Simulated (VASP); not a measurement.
# AlCo (Cmmm) in VASP: a series of runs

The runs below take AlCo through single point, with PBEsol.

Everything below comes from runs of VASP 6.6.1. Logs are shortened: lines on timing, memory, paths and dates and some standing lists are left out, and cuts for length are marked.

### Step 1. The cell of the first run

The structure is orthorhombic, space group Cmmm (No. 65). Conventional cell: a = 5.645 Å, b = 5.645 Å, c = 2.823 Å, α = 90.00°, β = 90.00°, γ = 90.00°. Al (site symmetry 2mm) has 5 Al at 2.32 to 2.87 Å and 8 Co at 2.45 to 2.50 Å within 3.1 Å. Co (site symmetry m2m) has 5 Co at 2.22 to 2.89 Å and 8 Al at 2.45 to 2.50 Å within 2.9 Å.

### Step 2. Single point, PBEsol (atoms displaced along a vibrational mode)

File INCAR:

```
PREC = Accurate
ENCUT = 520
EDIFF = 1E-6
ISMEAR = 0
SIGMA = 0.15
LREAL = F
LASPH = T
NELM = 100
ALGO = Fast
ISIF = 2
LWAVE = F
LCHARG = T
GGA = PS
LELF = T
LVHAR = T
NBANDS = 20
```

File KPOINTS:

```
regular mesh
0
Gamma
  22 16 16
```

File POSCAR:

```
AlCo
1.0
   -2.8225855360      0.0000000000      0.0000000000
    0.0000000000      2.8225855360      2.8225855360
    0.0000000000      2.8225855360     -2.8225855360
Al Co
2 2
Direct
    0.0000000000      0.0441982898     -0.0441982898
    0.0000000000      0.4558017102      0.5441982898
    0.5000000000      0.5531427651      0.0531427651
    0.5000000000     -0.0531427651      0.4468572349
```

Potentials or basis: VASP PAW PBE potentials, release 64 (Al, Co).

Command:

```console
$ cat potpaw_PBE.64/Al/POTCAR potpaw_PBE.64/Co/POTCAR > POTCAR
$ mpirun -np 1 vasp_std > vasp.out
```

OUTCAR:

```text
PREC = Accurate
   ENCUT = 520
   EDIFF = 1E-6
   ISMEAR = 0
   LREAL = F
   LASPH = T
   NELM = 100
   ISIF = 2
   GGA = PS

 ion  position               nearest neighbor table
   1  0.000  0.044  0.956-   2 2.32   3 2.45   4 2.45   3 2.45   4 2.45   3 2.50   3 2.50   4 2.50
                             4 2.50   2 2.87   2 2.87   2 3.32
   2  0.000  0.456  0.544-   1 2.32   3 2.45   4 2.45   3 2.45   4 2.45   3 2.50   3 2.50   4 2.50
                             4 2.50   1 2.87   1 2.87   1 3.32
   3  0.500  0.553  0.053-   4 2.22   2 2.45   1 2.45   1 2.45   2 2.45   2 2.50   1 2.50   2 2.50
                             1 2.50   4 2.89   4 2.89
   4  0.500  0.947  0.447-   3 2.22   2 2.45   1 2.45   1 2.45   2 2.45   2 2.50   1 2.50   1 2.50
                             2 2.50   3 2.89   3 2.89

  LATTYP: Found a simple tetragonal cell.
 ALAT       =     3.9917387460
 C/A-ratio  =     0.7071067812

  Lattice vectors:

 A1 = (   0.0000000000,   2.8225855360,   2.8225855360)
 A2 = (   0.0000000000,   2.8225855360,  -2.8225855360)
 A3 = (  -2.8225855360,   0.0000000000,   0.0000000000)

Analysis of symmetry for initial positions (statically):
=====================================================================
 Subroutine PRICEL returns:
 Original cell was already a primitive cell.

 Routine SETGRP: Setting up the symmetry group for a
 simple tetragonal supercell.

 Subroutine GETGRP returns: Found  8 space group operations
 (whereof  4 operations were pure point group operations)
 out of a pool of 16 trial point group operations.

The static configuration has the point symmetry C_2v.
 The point group associated with its full space group is D_2h.

Analysis of symmetry for dynamics (positions and initial velocities):
=====================================================================
 Subroutine PRICEL returns:
 Original cell was already a primitive cell.

 Routine SETGRP: Setting up the symmetry group for a
 simple tetragonal supercell.

 Subroutine GETGRP returns: Found  8 space group operations
 (whereof  4 operations were pure point group operations)
 out of a pool of 16 trial point group operations.

The dynamic configuration has the point symmetry C_2v.
 The point group associated with its full space group is D_2h.

 Subroutine INISYM returns: Found  8 space group operations
 (whereof  4 operations are pure point group operations),
 and found     1 'primitive' translations

----------------------------------------------------------------------------------------

                                     Primitive cell

  volume of cell :      44.9750

  direct lattice vectors                    reciprocal lattice vectors
    -2.822585536  0.000000000  0.000000000    -0.354285100  0.000000000  0.000000000
     0.000000000  2.822585536  2.822585536     0.000000000  0.177142550  0.177142550
     0.000000000  2.822585536 -2.822585536     0.000000000  0.177142550 -0.177142550

  length of vectors
     2.822585536  3.991738746  3.991738746     0.354285100  0.250517397  0.250517397

  position of ions in fractional coordinates (direct lattice)
     0.000000000  0.044198290  0.955801710
     0.000000000  0.455801710  0.544198290
     0.500000000  0.553142765  0.053142765
     0.500000000  0.946857235  0.446857235

  ion indices of the primitive-cell ions
   primitive index   ion index
                 1           1
                 2           2
                 3           3
                 4           4

----------------------------------------------------------------------------------------

 KPOINTS: regular mesh

Automatic generation of k-mesh.
 Grid dimensions read from file:
 generate k-points for:   22   16   16

 Generating k-lattice:

  Cartesian coordinates                     Fractional coordinates (reciprocal lattice)
    -0.016103868  0.000000000  0.000000000     0.045454545  0.000000000  0.000000000
     0.000000000  0.011071409  0.011071409     0.000000000  0.062500000  0.000000000
     0.000000000  0.011071409 -0.011071409     0.000000000  0.000000000  0.062500000

  Length of vectors
     0.016103868  0.015657337  0.015657337

  Shift w.r.t. Gamma in fractional coordinates (k-lattice)
     0.000000000  0.000000000  0.000000000

 Subroutine IBZKPT returns following result:
 ===========================================

 Found    876 irreducible k-points:

 Following reciprocal coordinates:
            Coordinates               Weight
  0.000000  0.000000  0.000000      1.000000
  0.045455  0.000000  0.000000      2.000000
  0.090909  0.000000  0.000000      2.000000
  0.136364  0.000000  0.000000      2.000000
  0.181818  0.000000  0.000000      2.000000
  0.227273  0.000000  0.000000      2.000000
[... 16 lines left out ...]
  0.454545  0.062500  0.000000      8.000000
  0.500000  0.062500  0.000000      4.000000
 [... further k-points ...]
   k-points           NKPTS =    876   k-points in BZ     NKDIM =    876   number of bands    NBANDS=     20
   number of dos      NEDOS =    301   number of ions     NIONS =      4
   total plane-waves  NPLWV =  21600
   dimension x,y,z NGX =    24 NGY =   30 NGZ =   30
   dimension x,y,z NGXF=    48 NGYF=   60 NGZF=   60
   ions per type =               2   2
   NGX,Y,Z   is equivalent  to a cutoff of  14.14, 12.49, 12.49 a.u.
   NGXF,Y,Z  is equivalent  to a cutoff of  28.27, 24.99, 24.99 a.u.
 SYSTEM =  unknown system
   PREC   = accura    normal or accurate (medium, high low for compatibility)
   ISTART =      0    job   : 0-new  1-cont  2-samecut
   ICHARG =      2    charge: 1-file 2-atom 10-const
   ISPIN  =      1    spin polarized calculation?
   LNONCOLLINEAR =      F non collinear calculations
   LSORBIT =      F    spin-orbit coupling
   LASPH  =      T    aspherical Exc in radial PAW
   ENCUT  =  520.0 eV  38.22 Ry    6.18 a.u.   5.25  7.42  7.42*2*pi/ulx,y,z
   NELM   =    100;   NELMIN=  2; NELMDL= -5     # of ELM steps
   EDIFF  = 0.1E-05   stopping-criterion for ELM
   LREAL  =      F    real-space projection
   EDIFFG = 0.1E-04   stopping-criterion for IOM
   NSW    =      0    number of steps for IOM
   IBRION =     -1    ionic relax: 0-MD 1-quasi-New 2-CG
   NFREE  =      0    steps in history (QN), initial steepest desc. (CG)
   ISIF   =      2    stress and relaxation
   ISYM   =      2    0-nonsym 1-usesym 2-fastsym
   POTIM  = 0.5000    time-step for ionic-motion
   TEBEG  =    0.0;   TEEND  =   0.0 temperature during run
   PSTRESS=    0.0 pullay stress
   NELECT =      24.0000    total number of electrons
   NUPDOWN=      -1.0000    fix difference up-down
   EMIN   =  10.00;   EMAX   =-10.00  energy-range for DOS
   EFERMI =   0.00;   METHOD = LEGACY
   ISMEAR =     0;   SIGMA  =   0.15  broadening in eV -4-tet -1-fermi 0-gaus
   EFERMI_NEDOS =   21; number of points for ismear=-14 and -15
   IALGO  =     68    algorithm
   IMIX   =      4    mixing-type and parameters
     AMIX     =   0.40;   BMIX     =  1.00
     AMIX_MAG =   1.60;   BMIX_MAG =  1.00
  volume/ion in A,a.u.               =      11.24        75.88
  Fermi-wavevector in a.u.,A,eV,Ry     =   1.327868  2.509306 23.990236  1.763233
  Thomas-Fermi vector in A             =   2.457148
   LORBIT       =      0    0 simple, 1 ext, 2 COOP (PROOUT), +10 PAW based schemes
   GGA     = PS    functional components
   LHFCALC =     F    Hartree Fock is set to
   AEXX    =    0.0000 exact exchange contribution
   IVDW    =     0    specifies the selected vdW correction
   LEPSILON=     F    determine dielectric tensor
   LRPA    =     F    only Hartree local field effects (RPA)
 non-spin polarized calculation
 RMM-DIIS sequential band-by-band and
 Gauss-broadening in eV      SIGMA  =   0.15
  energy-cutoff  :      520.00
  volume of cell :       44.98
 maximum number of plane-waves:      1248
 NGX is ok and might be reduce to    24
   NGX = 11   NGY = 15   NGZ = 15

 number of electron      23.9999988 magnetization

 Free energy of the ion-electron system (eV)
  ---------------------------------------------------
  ext. energy  EPLUGINS =         0.00000000
  ---------------------------------------------------
  free energy    TOTEN  =       -25.07213045 eV

  energy without entropy =      -25.04021942  energy(sigma->0) =      -25.05617494

 E-fermi :  10.8142     XC(G=0): -12.5146

 val. band max:       10.8123821121   @ k =   0.5000  -0.0625   0.0625
 cond. band min:      10.8144871432   @ k =   0.5000   0.3750   0.3125
 fundamental gap:      0.0021050311
 Fermi energy:        10.8142044981

 k-point     1 :       0.0000    0.0000    0.0000
  band No.  band energies     occupation
      1      -0.4599      2.00000
      2       5.5614      2.00000
      3       7.3049      2.00000
      4       7.8746      2.00000
      5       7.8880      2.00000
      6       7.9278      2.00000
[... 12 lines left out ...]
     19      19.0342      0.00000
     20      19.4370      0.00000

 k-point     2 :       0.0455    0.0000    0.0000
  band No.  band energies     occupation
      1      -0.4201      2.00000
      2       5.5826      2.00000
      3       7.3052      2.00000
      4       7.8689      2.00000
      5       7.9122      2.00000
      6       7.9326      2.00000
[... 12 lines left out ...]
     19      19.0587      0.00000
     20      19.8029      0.00000

 k-point     3 :       0.0909    0.0000    0.0000
  band No.  band energies     occupation
      1      -0.3010      2.00000
      2       5.6452      2.00000
      3       7.3012      2.00000
      4       7.8153      2.00000
      5       7.9442      2.00000
      6       8.0231      2.00000
[... 12 lines left out ...]
     19      19.1313      0.00000
     20      20.5632      0.00000

 k-point     4 :       0.1364    0.0000    0.0000
  band No.  band energies     occupation
      1      -0.1035      2.00000
      2       5.7465      2.00000
      3       7.2796      2.00000
      4       7.7370      2.00000
      5       7.8987      2.00000
      6       7.9928      2.00000
[... 12 lines left out ...]
     19      19.2484      0.00000
     20      21.2842      0.00000

 k-point     5 :       0.1818    0.0000    0.0000
  band No.  band energies     occupation
      1       0.1711      2.00000
      2       5.8819      2.00000
      3       7.2246      2.00000
      4       7.6450      2.00000
      5       7.7083      2.00000
      6       8.0130      2.00000
[... 12 lines left out ...]
     19      19.4021      0.00000
     20      21.0566      0.00000

 k-point     6 :       0.2273    0.0000    0.0000
  band No.  band energies     occupation
      1       0.5206      2.00000
      2       6.0445      2.00000
      3       7.1338      2.00000
      4       7.4734      2.00000
      5       7.5492      2.00000
      6       8.0550      2.00000
[... 12 lines left out ...]
     19      19.5742      0.00000
     20      20.1691      0.00000

 k-point     7 :       0.2727    0.0000    0.0000
  band No.  band energies     occupation
      1       0.9424      2.00000
      2       6.2251      2.00000
      3       7.0226      2.00000
      4       7.1448      2.00000
      5       7.4575      2.00000
      6       8.1099      2.00000
[... 12 lines left out ...]
     19      19.5843      0.00000
     20      19.7443      0.00000
[... 277 lines left out ...]
 k-point    20 :       0.3182    0.0625    0.0000
  band No.  band energies     occupation
      1       1.4673      2.00000
      2       6.3599      2.00000
      3       6.6991      2.00000
      4       6.9380      2.00000
      5       7.3685      2.00000
      6       8.1765      2.00000
[... 12 lines left out ...]
     19      18.7729      0.00000
     20      19.3822      0.00000

 k-point    21 :       0.3636    0.0625    0.0000
  band No.  band energies     occupation
      1       2.0206      2.00000
      2       6.1097      2.00000
      3       6.5350      2.00000
      4       6.8541      2.00000
      5       7.3025      2.00000
      6       8.2373      2.00000
[... 12 lines left out ...]
     19      18.0325      0.00000
     20      19.2918      0.00000

 k-point    22 :       0.4091    0.0625    0.0000
  band No.  band energies     occupation
      1       2.6313      2.00000
      2       5.4350      2.00000
      3       6.6604      2.00000
      4       6.8144      2.00000
      5       7.2485      2.00000
      6       8.2879      2.00000
[... 12 lines left out ...]
     19      17.3380      0.00000
     20      18.9749      0.00000

 k-point    23 :       0.4545    0.0625    0.0000
  band No.  band energies     occupation
      1       3.2900      2.00000
      2       4.7210      2.00000
      3       6.6858      2.00000
      4       6.8555      2.00000
      5       7.2099      2.00000
      6       8.3215      2.00000
[... 12 lines left out ...]
     19      16.7704      0.00000
     20      18.6086      0.00000

 k-point    24 :       0.5000    0.0625    0.0000
  band No.  band energies     occupation
      1       3.9073      2.00000
      2       4.0826      2.00000
      3       6.6808      2.00000
      4       6.8869      2.00000
      5       7.1946      2.00000
      6       8.3333      2.00000
[... 12 lines left out ...]
     19      16.4688      0.00000
     20      18.4520      0.00000

 [... further k-points ...]

------------------------ aborting loop because EDIFF is reached ----------------------------------------

  FORCE on cell =-STRESS in cart. coord.  units (eV):
  Direction    XX          YY          ZZ          XY          YZ          ZX
  --------------------------------------------------------------------------------------
  -------------------------------------------------------------------------------------
  Total       -1.6238455      2.9988315      6.1257447      0.0000000      0.0000000      0.0000000
  in kB      -57.8474140    106.8295287    218.2218061      0.0000000      0.0000000      0.0000000
  external PRESSURE =      89.0679736 kB  Pullay stress =       0.0000000 kB

 VOLUME and BASIS-vectors are now :
 -----------------------------------------------------------------------------
  energy-cutoff  :      520.00
  volume of cell :       44.98
      direct lattice vectors                 reciprocal lattice vectors
    -2.822585536  0.000000000  0.000000000    -0.354285100  0.000000000  0.000000000
     0.000000000  2.822585536  2.822585536     0.000000000  0.177142550  0.177142550
     0.000000000  2.822585536 -2.822585536     0.000000000  0.177142550 -0.177142550

 POSITION                                       TOTAL-FORCE (eV/Angst)
 -----------------------------------------------------------------------------------
      0.00000      2.82259     -2.57308         0.000000     -0.000000     -1.966698
      0.00000      2.82259     -0.24951         0.000000     -0.000000      1.966698
     -1.41129      1.71129      1.41129         0.000000     -2.664175      0.000000
     -1.41129      3.93388      1.41129         0.000000      2.664175      0.000000
 -----------------------------------------------------------------------------------
    total drift:                               -0.000000      0.000000      0.000000

  FREE ENERGIE OF THE ION-ELECTRON SYSTEM (eV)
  ---------------------------------------------------
  free  energy   TOTEN  =       -25.0721304540 eV

  energy  without entropy=      -25.0402194228  energy(sigma->0) =      -25.05617494
```

It took 24 min on 1 thread of Oxide Virtual Turin-like, shared host; peak memory 0.71 GiB.

What came out:

* Free energy: -25.0721 eV
* Pressure: 8.9 GPa
* Largest force: 2.664 eV/Å
* Band gap on the k mesh: zero (bands 12 and 13 overlap by 1.01 eV)

Forces on the atoms (eV/Å):
```
Al   0.000  0.000 -1.967
Al   0.000  0.000  1.967
Co   0.000 -2.664  0.000
Co   0.000  2.664  0.000
```

Stress tensor (GPa, compression positive):
```
-5.78  0.00  0.00
 0.00 10.68  0.00
 0.00  0.00 21.82
```

Caveat: the cell differs from its parent crystal (atoms displaced along a vibrational mode); the stress differs along the axes, from -6 to 22 GPa; the PAW data sets were made with another functional, which shifts forces and pressure a little; the run has no spin polarisation.

(Continued in part 2 of 2.)
